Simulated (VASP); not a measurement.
Runs of VASP 6.6.1 on MnV. The structure is that of space group Pm-3m (No. 221), or close to it. The cells are those of the table. 

```tsv
task	cell	k mesh	smearing	gap on the mesh (eV)	pressure (GPa)	relaxed volume (Å³/atom)
single point	a = 2.811 Å, 2 atoms	14 × 14 × 14	fermi-dirac 0.15 eV	none	0.3	-
relaxation of cell and atoms	relaxed from a = 2.900 Å, 2 atoms	8 × 8 × 8	gaussian 0.1 eV	none	-0.2	(a)
single point	a = 2.792 Å, 2 atoms	14 × 14 × 14	fermi-dirac 0.15 eV	none	(b)	-
single point	a = 2.830 Å, 2 atoms	14 × 14 × 14	fermi-dirac 0.15 eV	none	-5.0	-
single point	a = 2.804 Å, 2 atoms	16 × 16 × 16	fermi-dirac 0.15 eV	none	2.3	-
relaxation of cell and atoms	relaxed from a = 2.810 Å, 2 atoms	14 × 14 × 14	gaussian 0.1 eV	none	0.0	11.12
single point	a = 2.805 Å, 2 atoms	14 × 14 × 14	fermi-dirac 0.15 eV	none	2.3	-
single point	a = 2.810 Å, 2 atoms	8 × 8 × 8	gaussian 0.1 eV	none	0.5	-
```

Alike in all rows: level LDA; potentials or basis VASP PAW LDA potentials, release 64 (Mn_pv, V_sv); no spin polarisation; cutoff (eV) 500.

Q: Fill in the values left out.

A: (a) 11.13; (b) 6.3.

Caveats: the run has no spin polarisation; the cell stands under pressure (at least some runs); the cell stands under tension (at least some runs).

A gap of «none» marks levels without a gap at the run's occupations.

Wall-clock times with 2 atoms in the input: LDA single point (6 runs), 7.3 to 36 s each; LDA cell relaxation (2 runs), 68 s each. They ran on one MPI rank of various Intel Xeon processors. Launch command: `mpirun -np 1 vasp_std > vasp.out`. Each time covers all that its run computed. The hosts were shared with other jobs, which can slow a run.
